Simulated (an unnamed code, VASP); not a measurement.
# One calculation of TiB2, two programs

```
Ti B
1.0
     2.99493    0.00000    0.00000
    -1.49747    2.59369    0.00000
     0.00000    0.00000    3.15727
Ti B
1 2
Direct
  0.00000 0.00000 0.00000
  0.33333 0.66667 0.50000
  0.66667 0.33333 0.50000
```

Alike in both runs: functional LDA; k mesh 9 × 9 × 6; occupations gaussian, width 0.1 eV; no spin polarisation.

The unnamed code relaxed the structure, and its values are those at the end. VASP's run is a single point on that final structure, the one shown.

```csv
,VASP,unnamed code
version,VASP 6.6.1,unnamed code
potentials or method,"VASP PAW LDA potentials, release 64 (Ti_sv, B), cutoff 520 eV","scalar-relativistic, plane waves, PAW"
valence electrons in the cell,18,18
```

```tsv
	VASP	unnamed code	unnamed code less VASP
gap on the k mesh at the Fermi level (eV)	none	none	-
pressure (GPa)	0.6	0.0	-0.62
```

LDA's correlation is that of Perdew and Zunger in VASP and of Perdew and Wang (1992) in the unnamed code. A gap of «none» marks a metal or a gap that the smearing closes.

Cost of the runs:

- unnamed code: 1.3 s of wall time on 4 threads of an Intel Xeon 6975P-C (Granite Rapids), started by `dft run input.yaml --threads 4 --pin off --max-ram 10240MiB --backend cpu --events-out ev --progress --plain --runs-dir out`.

Each run was timed once on a shared host, so it is rough. The unnamed code's time covers its whole relaxation, of 5 steps. The unnamed code was a development build.
